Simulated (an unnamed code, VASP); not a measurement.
## Two plane-wave programs on NiO

File INCAR:

```
SYSTEM = NiO
PREC = Accurate ; ENCUT = 520
EDIFF = 1E-7 ; ISMEAR = 0
SIGMA = 0.05 ; LREAL = .FALSE.
LASPH = .TRUE. ; NELM = 150
ALGO = Normal ; ISIF = 2
LWAVE = .FALSE. ; LCHARG = .TRUE.
ISPIN = 2 ; MAGMOM = 2 -2 0 0
LORBIT = 11 ; LMAXMIX = 4
LDAU = .TRUE. ; LDAUTYPE = 2
LDAUL = 2 -1 ; LDAUU = 6.2 0
LDAUJ = 0 0 ; LDAUPRINT = 1
GGA = PE ; LELF = .TRUE.
LVHAR = .TRUE. ; NBANDS = 28
```

The input KPOINTS:

```
Automatic mesh
0
G
  10 10 10
  0 0 0
```

File POSCAR:

```
NiO
1.0
   -2.1337902789     -2.1337902789      4.2675805578
   -4.2675805578     -2.1337902789      2.1337902789
   -2.1337902789     -4.2675805578      2.1337902789
Ni O
2 2
Direct
    0.0000000000      0.0000000000      0.0000000000
    0.5000000000      0.5000000000      0.5000000000
    1.2500000000     -0.7500000000     -0.7500000000
    1.7500000000     -0.2500000000     -0.2500000000
```

Input for the unnamed code:

```yaml
crystal:
  lattice:
    - [-2.1337902789, -2.1337902789, 4.2675805578]
    - [-4.2675805578, -2.1337902789, 2.1337902789]
    - [-2.1337902789, -4.2675805578, 2.1337902789]
  atoms:
    - { symbol: Ni, position: [0.0, 0.0, 0.0], spin: 2.0 }
    - { symbol: O, position: [1.25, -0.75, -0.75] }
    - { symbol: Ni, position: [0.5, 0.5, 0.5], spin: -2.0 }
    - { symbol: O, position: [1.75, -0.25, -0.25] }
basis:
  ecutwfc: 420
  ecutrho_ratio: 4
kpoints:
  mp_grid: { grid: [10, 10, 10] }
hamiltonian:
  xc: pbe
  hubbard: { sites: [{ species: Ni, l: d, u_eff: 6.2 }] }
scf:
  occupations: { method: gaussian, width: 0.05 }
  lower_state_search: "off"
output:
  forces: true
  stress: true
  eigenvalues: true
  populations: true
  hubbard: { sites: [{ species: Ni, l: d }] }
magnetization:
  spin_polarized: true
checkpoint:
  read: start.run
  write: ck
  compress: false
  write_wavefunctions: false
  write_every: 100000
```

Alike in both runs: task single point; functional PBE; k mesh 10 × 10 × 10; occupations gaussian, width 0.05 eV; collinear spin; Hubbard terms Ni d U = 6.2 eV.

|  | VASP | unnamed code |
| --- | --- | --- |
| version | VASP 6.6.1 | unnamed code |
| potentials or method | VASP PAW PBE potentials, release 64 (Ni, O) | scalar-relativistic, plane waves, PAW |
| plane-wave cutoff (eV) | 520 | 420 |
| valence electrons in the cell | 32 | 48 |

```tsv
	VASP	unnamed code	unnamed code less VASP
gap on the k mesh at the Fermi level (eV)	2.95	2.69	-0.265
least direct gap on the mesh (eV)	3.60	3.44	-0.162
pressure (GPa)	-9.6	-2.1	+7.57
net moment per atom (μB)	0.00	0.00	0.000
size of the moment on the site where the two differ most (μB)	1.76	1.69	-0.072
```

Site moments also hang on the region over which each program counts them. The programs project onto different local orbitals, so the same U acts differently, and such runs can settle in different states. VASP's potentials hold 32 valence electrons a cell and the unnamed code's 48, so a difference there can come from the potentials and not from the codes. The unnamed code's warnings: stability check not made.

Run times:

- unnamed code: 2.9 s of wall time on 4 threads of an AMD EPYC 9R14 (Zen 4), started by `dft run input.yaml --threads 4 --pin off --max-ram 10240MiB --backend cpu --events-out ev --progress --plain --runs-dir out`.

Each time is that of a single run on a shared host, so it is rough. A run may also have computed things that aren't shown. The unnamed code was a development build.
